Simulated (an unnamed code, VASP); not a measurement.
## Two plane-wave programs on CuI

File POSCAR:

```
CuI
1.0
    3.0719311101      3.0719311101      0.0000000000
   -3.0719311101      3.0719311101      0.0000000000
    0.0000000000      3.0719311101      2.9303604617
Cu I
1 1
Direct
    0.7500000000      0.2500000000      0.5000000000
    0.0000000000      0.0000000000      0.0000000000
```

File INCAR.step1:

```
SYSTEM = CuI
ALGO     = Normal         ! electronic algorithm
EDIFF    = 1E-4           ! SCF threshold, eV
ENCUT    = 520            ! plane-wave cutoff, eV
GGA      = PE             ! functional
ISMEAR   = 0              ! smearing method
LASPH    = .TRUE.         ! aspherical terms in the spheres
LCHARG   = .FALSE.        ! write CHGCAR
LREAL    = .FALSE.        ! projectors in reciprocal space
LWAVE    = .TRUE.         ! write WAVECAR
NBANDS   = 16             ! bands
NELM     = 100            ! most SCF steps
PREC     = Accurate       ! precision mode
SIGMA    = 0.01           ! smearing width, eV
```

Contents of INCAR.step2:

```
SYSTEM = CuI
ALGO     = Normal         ! electronic algorithm
EDIFF    = 1E-7           ! SCF threshold, eV
ENCUT    = 520            ! plane-wave cutoff, eV
ISIF     = 2              ! what is computed and relaxed
ISMEAR   = 0              ! smearing method
ISTART   = 1            
LASPH    = .TRUE.         ! aspherical terms in the spheres
LCHARG   = .TRUE.         ! write CHGCAR
LELF     = .TRUE.         ! ELF
LMIXTAU  = .TRUE.       
LREAL    = .FALSE.        ! projectors in reciprocal space
LVHAR    = .TRUE.       
LWAVE    = .FALSE.        ! write WAVECAR
METAGGA  = R2SCAN         ! meta-GGA
NBANDS   = 16             ! bands
NELM     = 100            ! most SCF steps
PREC     = Accurate       ! precision mode
SIGMA    = 0.01           ! smearing width, eV
```

File KPOINTS:

```
k-points
0
G
  6 6 6
  0 0 0
```

Input for the unnamed code:

```yaml
crystal:
  lattice:
    - [3.07193111008, 3.07193111008, 0.0]
    - [-3.07193111008, 3.07193111008, 0.0]
    - [0.0, 3.07193111008, 2.9303604617]
  atoms:
    - { symbol: Cu, position: [0.75, 0.25, 0.5] }
    - { symbol: I, position: [0.0, 0.0, 0.0] }
kpoints:
  mp_grid: { grid: [6, 6, 6] }
scf:
  occupations: { method: fixed }
  convergence: { dr2_threshold: 1.0e-10 }
hamiltonian:
  xc: r2scan
  pseudopotentials: { kind: paw }
output:
  forces: true
  stress: true
  eigenstates:
    kpoints:
      - [0.0, 0.0, 0.0]
      - [-0.5, -0.5, -0.5]
      - [-0.5, 0.5, 0.0]
      - [0.0, 0.0, -0.5]
      - [0.0, -0.5, -0.5]
      - [0.0, 0.5, 0.0]
      - [-0.5, 0.0, 0.0]
      - [-0.5, 0.0, -0.5]
  eigenvalues: true
```

Change from the starting cell: film at in-plane strain +0.02.

Alike in both runs: task single point; functional r2SCAN; k mesh 6 × 6 × 6; no spin polarisation.

|  | VASP | unnamed code |
| --- | --- | --- |
| version | VASP 6.6.1 | unnamed code |
| potentials or method | VASP PAW PBE potentials, release 64 (Cu, I) | PAW with the unnamed code's default frozen-core files, scalar-relativistic |
| plane-wave cutoff (eV) | 520 | 500 |
| occupations | gaussian, width 0.01 eV | fixed |
| valence electrons in the cell | 18 | 36 |

|  | VASP | unnamed code | unnamed code less VASP |
| --- | --- | --- | --- |
| gap on the k mesh at the Fermi level (eV) | 1.59 | 1.59 | -0.004 |
| pressure (GPa) | -0.6 | -0.5 | +0.04 |
| traceless stress, the component that is largest in VASP (GPa) | 0.53 | 0.53 | +0.003 |

VASP's potentials were made for PBE, not for r2SCAN. VASP's potentials hold 18 valence electrons a cell and the unnamed code's 36, so a difference there can come from the potentials and not from the codes.

Neither program's run includes spin-orbit coupling.

Time and hardware:

- unnamed code: 14 s of wall time on 1 thread of an Arm Neoverse V2, started by `dft run input.yaml --threads 1 --pin off --max-ram 3072MiB --backend cpu --events-out ev --progress --plain --runs-dir out`.

Each run was timed once on a shared host, so it is rough. A time includes anything else that the run computed. The unnamed code was a development build.
